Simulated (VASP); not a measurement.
# SiC (F-43m) in VASP: single point with PBE

Aim: the single point of SiC with PBE.

Program: VASP 6.6.1. These are calculated values, not measurements. Logs are shortened: lines on timing, memory, paths and dates and some standing lists are left out, and cuts for length are marked.

## 1. The cell of the first run

The structure is cubic, space group F-43m (No. 216). Conventional cell: a = 4.380 Å, b = 4.380 Å, c = 4.380 Å, α = 90.00°, β = 90.00°, γ = 90.00°. Si (site symmetry -43m) has 4 C at 1.90 Å within 2.5 Å. Within 2.5 Å of C (site symmetry -43m) lie 4 Si at 1.90 Å.

## 2. Single point, PBE

Input file INCAR:

```
ALGO = Normal ; EDIFF = 1E-6
ENCUT = 600 ; GGA = PE
GGA_COMPAT = F ; ISIF = 2
ISMEAR = 0 ; LASPH = T
LCHARG = F ; LREAL = F
LWAVE = F ; NBANDS = 16
NELM = 120 ; PREC = Accurate
SIGMA = 0.02
```

Input file KPOINTS:

```
k-points
0
Gamma
  10 6 10
```

Input file POSCAR:

```
SiC
1.0
    3.0969278793      0.0000000000      0.0000000000
    0.0000000000      4.3797173603      0.0000000000
    0.0000000000      0.0000000000      3.0969278793
Si C
2 2
Direct
    0.0000000000      0.0000000000      0.0000000000
    0.5000000000      0.5000000000      0.5000023000
    0.5000000000      0.2500000000      0.0000000000
    1.0000000000      0.7500000000      0.5000023000
```

Potentials or basis: VASP PAW PBE potentials, release 64 (Si, C).

The run is started by

```bash
$ cat potpaw_PBE.64/Si/POTCAR potpaw_PBE.64/C/POTCAR > POTCAR
$ mpirun -np 1 vasp_std > vasp.out
```

OUTCAR:

```text
EDIFF = 1E-6
   ENCUT = 600
   GGA = PE
   ISIF = 2
   ISMEAR = 0
   LASPH = T
   LREAL = F
   NELM = 120
   PREC = Accurate

 ion  position               nearest neighbor table
   1  0.000  0.000  0.000-   4 1.90   3 1.90   3 1.90   4 1.90   2 3.10   2 3.10   2 3.10   2 3.10
                             2 3.10   2 3.10   2 3.10   2 3.10
   2  0.500  0.500  0.500-   3 1.90   4 1.90   4 1.90   3 1.90   1 3.10   1 3.10   1 3.10   1 3.10
                             1 3.10   1 3.10   1 3.10   1 3.10
   3  0.500  0.250  0.000-   2 1.90   1 1.90   1 1.90   2 1.90
   4  0.000  0.750  0.500-   1 1.90   2 1.90   2 1.90   1 1.90

  LATTYP: Found a simple tetragonal cell.
 ALAT       =     3.0969278793
 C/A-ratio  =     1.4142135468

  Lattice vectors:

 A1 = (  -3.0969278793,   0.0000000000,   0.0000000000)
 A2 = (   0.0000000000,   0.0000000000,   3.0969278793)
 A3 = (   0.0000000000,   4.3797173603,   0.0000000000)

Analysis of symmetry for initial positions (statically):
=====================================================================
 Subroutine PRICEL returns following result:

  LATTYP: Found a face centered cubic cell.
 ALAT       =     4.3797123478

  Lattice vectors:

 A1 = (  -1.5484639396,   2.1898586801,   1.5484568167)
 A2 = (   0.0000000000,   0.0000000000,   3.0969278793)
 A3 = (   1.5484639396,   2.1898586801,   1.5484710626)

   2 primitive cells build up your supercell.

 Routine SETGRP: Setting up the symmetry group for a
 simple tetragonal supercell.

 Subroutine GETGRP returns: Found  8 space group operations
 (whereof  8 operations were pure point group operations)
 out of a pool of 16 trial point group operations.

The static configuration has the point symmetry D_2d.

Analysis of symmetry for dynamics (positions and initial velocities):
=====================================================================
 Subroutine PRICEL returns following result:

  LATTYP: Found a face centered cubic cell.
 ALAT       =     4.3797123478

  Lattice vectors:

 A1 = (  -1.5484639396,   2.1898586801,   1.5484568167)
 A2 = (   0.0000000000,   0.0000000000,   3.0969278793)
 A3 = (   1.5484639396,   2.1898586801,   1.5484710626)

   2 primitive cells build up your supercell.

 Routine SETGRP: Setting up the symmetry group for a
 simple tetragonal supercell.

 Subroutine GETGRP returns: Found  8 space group operations
 (whereof  8 operations were pure point group operations)
 out of a pool of 16 trial point group operations.

The dynamic configuration has the point symmetry D_2d.

 Subroutine INISYM returns: Found  8 space group operations
 (whereof  8 operations are pure point group operations),
 and found     2 'primitive' translations

----------------------------------------------------------------------------------------

                                     Primitive cell

  volume of cell :      21.0029

  direct lattice vectors                    reciprocal lattice vectors
    -1.548463940  2.189858680  1.548456817    -0.322900642  0.228325236  0.000000000
     0.000000000  0.000000000  3.096927879    -0.000001485 -0.228325236  0.322900642
     1.548463940  2.189858680  1.548471063     0.322900642  0.228325236  0.000000000

  length of vectors
     3.096924301  3.096927879  3.096931424     0.395470907  0.395470907  0.395470907

  position of ions in fractional coordinates (direct lattice)
     0.000000000  0.000000000  0.000000000
     0.750000000  0.750002300  0.750000000

  ion indices of the primitive-cell ions
   primitive index   ion index
                 1           1
                 2           4

----------------------------------------------------------------------------------------

 KPOINTS: k-points

Automatic generation of k-mesh.
 Grid dimensions read from file:
 generate k-points for:   10    6   10

 Generating k-lattice:

  Cartesian coordinates                     Fractional coordinates (reciprocal lattice)
     0.032290064  0.000000000  0.000000000     0.100000000  0.000000000  0.000000000
     0.000000000  0.038054206  0.000000000     0.000000000  0.166666667  0.000000000
     0.000000000  0.000000000  0.032290064     0.000000000  0.000000000  0.100000000

  Length of vectors
     0.032290064  0.038054206  0.032290064

  Shift w.r.t. Gamma in fractional coordinates (k-lattice)
     0.000000000  0.000000000  0.000000000

 Subroutine IBZKPT returns following result:
 ===========================================

 Found     84 irreducible k-points:

 Following reciprocal coordinates:
            Coordinates               Weight
  0.000000  0.000000  0.000000      1.000000
  0.100000  0.000000  0.000000      4.000000
  0.200000  0.000000  0.000000      4.000000
  0.300000  0.000000  0.000000      4.000000
  0.400000  0.000000  0.000000      4.000000
  0.500000  0.000000  0.000000      2.000000
[... 16 lines left out ...]
  0.400000  0.500000  0.000000      4.000000
  0.500000  0.500000  0.000000      2.000000
 [... further k-points ...]
   k-points           NKPTS =     84   k-points in BZ     NKDIM =     84   number of bands    NBANDS=     16
   number of dos      NEDOS =    301   number of ions     NIONS =      4
   total plane-waves  NPLWV =  28224
   dimension x,y,z NGX =    28 NGY =   36 NGZ =   28
   dimension x,y,z NGXF=    56 NGYF=   72 NGZF=   56
   ions per type =               2   2
   NGX,Y,Z   is equivalent  to a cutoff of  15.03, 13.66, 15.03 a.u.
   NGXF,Y,Z  is equivalent  to a cutoff of  30.06, 27.33, 30.06 a.u.
 SYSTEM =  unknown system
   PREC   = accura    normal or accurate (medium, high low for compatibility)
   ISTART =      0    job   : 0-new  1-cont  2-samecut
   ICHARG =      2    charge: 1-file 2-atom 10-const
   ISPIN  =      1    spin polarized calculation?
   LNONCOLLINEAR =      F non collinear calculations
   LSORBIT =      F    spin-orbit coupling
   LASPH  =      T    aspherical Exc in radial PAW
   ENCUT  =  600.0 eV  44.10 Ry    6.64 a.u.   6.19  8.75  6.19*2*pi/ulx,y,z
   NELM   =    120;   NELMIN=  2; NELMDL= -5     # of ELM steps
   EDIFF  = 0.1E-05   stopping-criterion for ELM
   LREAL  =      F    real-space projection
   EDIFFG = 0.1E-04   stopping-criterion for IOM
   NSW    =      0    number of steps for IOM
   IBRION =     -1    ionic relax: 0-MD 1-quasi-New 2-CG
   NFREE  =      0    steps in history (QN), initial steepest desc. (CG)
   ISIF   =      2    stress and relaxation
   ISYM   =      2    0-nonsym 1-usesym 2-fastsym
   POTIM  = 0.5000    time-step for ionic-motion
   TEBEG  =    0.0;   TEEND  =   0.0 temperature during run
   PSTRESS=    0.0 pullay stress
   NELECT =      16.0000    total number of electrons
   NUPDOWN=      -1.0000    fix difference up-down
   EMIN   =  10.00;   EMAX   =-10.00  energy-range for DOS
   EFERMI =   0.00;   METHOD = LEGACY
   ISMEAR =     0;   SIGMA  =   0.02  broadening in eV -4-tet -1-fermi 0-gaus
   EFERMI_NEDOS =   21; number of points for ismear=-14 and -15
   IALGO  =     38    algorithm
   IMIX   =      4    mixing-type and parameters
     AMIX     =   0.40;   BMIX     =  1.00
     AMIX_MAG =   1.60;   BMIX_MAG =  1.00
  volume/ion in A,a.u.               =      10.50        70.87
  Fermi-wavevector in a.u.,A,eV,Ry     =   1.186712  2.242561 19.160892  1.408286
  Thomas-Fermi vector in A             =   2.322879
   LORBIT       =      0    0 simple, 1 ext, 2 COOP (PROOUT), +10 PAW based schemes
   GGA     = PE    functional components
   LHFCALC =     F    Hartree Fock is set to
   AEXX    =    0.0000 exact exchange contribution
   IVDW    =     0    specifies the selected vdW correction
   LEPSILON=     F    determine dielectric tensor
   LRPA    =     F    only Hartree local field effects (RPA)
 non-spin polarized calculation
 Gauss-broadening in eV      SIGMA  =   0.02
  energy-cutoff  :      600.00
  volume of cell :       42.01
 maximum number of plane-waves:      1432
 NGX is ok and might be reduce to    28

 number of electron      15.9999999 magnetization

 Free energy of the ion-electron system (eV)
  ---------------------------------------------------
  ext. energy  EPLUGINS =         0.00000000
  ---------------------------------------------------
  free energy    TOTEN  =       -30.12457413 eV

  energy without entropy =      -30.12457413  energy(sigma->0) =      -30.12457413

 E-fermi :   8.0208     XC(G=0): -11.2912

 val. band max:        7.9396339538   @ k =   0.0000   0.0000   0.0000
 cond. band min:       9.3108467426   @ k =   0.5000   0.0000   0.5000
 fundamental gap:      1.3712127888
 Fermi energy:         8.0207924530

 k-point     1 :       0.0000    0.0000    0.0000
  band No.  band energies     occupation
      1      -7.3468      2.00000
      2      -2.3998      2.00000
      3       0.1921      2.00000
      4       4.7839      2.00000
      5       4.7839      2.00000
      6       7.9396      2.00000
[... 8 lines left out ...]
     15      21.8003      0.00000
     16      21.8003      0.00000

 k-point     2 :       0.1000    0.0000    0.0000
  band No.  band energies     occupation
      1      -7.2179      2.00000
      2      -2.3651      2.00000
      3       0.2924      2.00000
      4       4.0704      2.00000
      5       4.8808      2.00000
      6       7.3257      2.00000
[... 8 lines left out ...]
     15      21.3587      0.00000
     16      21.4738      0.00000

 k-point     3 :       0.2000    0.0000    0.0000
  band No.  band energies     occupation
      1      -6.8346      2.00000
      2      -2.3379      2.00000
      3       0.5547      2.00000
      4       2.8790      2.00000
      5       5.1639      2.00000
      6       5.9930      2.00000
[... 8 lines left out ...]
     15      20.0085      0.00000
     16      20.2911      0.00000
[... 362 lines left out ...]
 k-point    23 :       0.4000    0.5000    0.0000
  band No.  band energies     occupation
      1      -4.1609      2.00000
      2      -4.1609      2.00000
      3       0.0254      2.00000
      4       0.0254      2.00000
      5       6.7754      2.00000
      6       6.7754      2.00000
[... 8 lines left out ...]
     15      18.1086      0.00000
     16      18.1086      0.00000

 k-point    24 :       0.5000    0.5000    0.0000
  band No.  band energies     occupation
      1      -3.8358      2.00000
      2      -3.8358      2.00000
      3      -0.5128      2.00000
      4      -0.5128      2.00000
      5       6.8914      2.00000
      6       6.8914      2.00000
[... 8 lines left out ...]
     15      17.9112      0.00000
     16      17.9112      0.00000

 [... further k-points ...]

------------------------ aborting loop because EDIFF is reached ----------------------------------------

  FORCE on cell =-STRESS in cart. coord.  units (eV):
  Direction    XX          YY          ZZ          XY          YZ          ZX
  --------------------------------------------------------------------------------------
  -------------------------------------------------------------------------------------
  Total       -0.0481127     -0.0491678     -0.0481127      0.0000000      0.0000000      0.0000000
  in kB       -1.8351108     -1.8753535     -1.8351108      0.0000000      0.0000000      0.0000000
  external PRESSURE =      -1.8485251 kB  Pullay stress =       0.0000000 kB

 VOLUME and BASIS-vectors are now :
 -----------------------------------------------------------------------------
  energy-cutoff  :      600.00
  volume of cell :       42.01
      direct lattice vectors                 reciprocal lattice vectors
     3.096927879  0.000000000  0.000000000     0.322900642  0.000000000  0.000000000
     0.000000000  4.379717360  0.000000000     0.000000000  0.228325236  0.000000000
     0.000000000  0.000000000  3.096927879     0.000000000  0.000000000  0.322900642

 POSITION                                       TOTAL-FORCE (eV/Angst)
 -----------------------------------------------------------------------------------
      0.00000      0.00000      0.00000        -0.000000     -0.000000      0.000000
      1.54846      2.18986      1.54847        -0.000000     -0.000000      0.000000
      1.54846      1.09493      0.00000         0.000000      0.000000     -0.000000
      0.00000      3.28479      1.54847        -0.000000      0.000000     -0.000000
 -----------------------------------------------------------------------------------
    total drift:                               -0.000000     -0.000000     -0.002257

  FREE ENERGIE OF THE ION-ELECTRON SYSTEM (eV)
  ---------------------------------------------------
  free  energy   TOTEN  =       -30.1245741270 eV

  energy  without entropy=      -30.1245741270  energy(sigma->0) =      -30.12457413
```

Wall time 49 s (1 thread of Intel Xeon (Emerald Rapids), shared host); peak memory 0.2 GiB.

Results:

* Free energy: -30.1246 eV
* Pressure: -0.2 GPa
* Band gap on the k mesh: 1.37 eV
